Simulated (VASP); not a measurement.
## Zr3S2: single point with PBE

The system is Zr3S2.

```
Zr S
1.0
     5.77958    0.00000    0.00000
    -2.88979    5.00526    0.00000
     0.00000    0.00000    3.42960
Zr S
3 2
Direct
  0.31806 0.00000 0.00000
  0.68194 0.68194 0.00000
  0.00000 0.31806 0.00000
  0.66667 0.33333 0.50000
  0.33333 0.66667 0.50000
```

This cell differs from its parent crystal: atoms taken out.

* Program: VASP 6.6.1
* Task: single point
* Functional: PBE
* Potentials or basis: VASP PAW PBE potentials, release 64 (Zr_sv, S)
* Cutoff: 500 eV
* k mesh: 3 × 3 × 5
* Occupations: gaussian, width 0.2 eV
* Spin: no spin polarisation

| Quantity | Value |
| --- | --- |
| Pressure | 0.5 GPa |
| Largest force | 0.059 eV/Å |
| Band gap on the k mesh | zero (bands 24 and 25 overlap by 0.01 eV) |

Forces on the atoms (eV/Å):
```
Zr   0.059  0.000  0.000
Zr  -0.030 -0.051  0.000
Zr  -0.030  0.051  0.000
S    0.000  0.000  0.000
S    0.000  0.000  0.000
```

Stress tensor (GPa, compression positive):
```
0.65 0.00 0.00
0.00 0.65 0.00
0.00 0.00 0.08
```

Levels at points of the mesh, in eV from the Fermi level:
| k point | band 21 | band 22 | band 23 | band 24 | band 25 | band 26 | band 27 | band 28 |
| --- | --- | --- | --- | --- | --- | --- | --- | --- |
| (0.00, 0.00, 0.00) | -2.37 | -2.04 | -0.43 | -0.43 | 0.62 | 0.62 | 1.38 | 1.38 |

Run time: 25 s on 1 thread of Intel Xeon 8481C, with other jobs on the host, peak memory 0.21 GiB.

Caveat: the k points lie up to 0.42 Å⁻¹ apart; the cell differs from its parent crystal (atoms taken out).
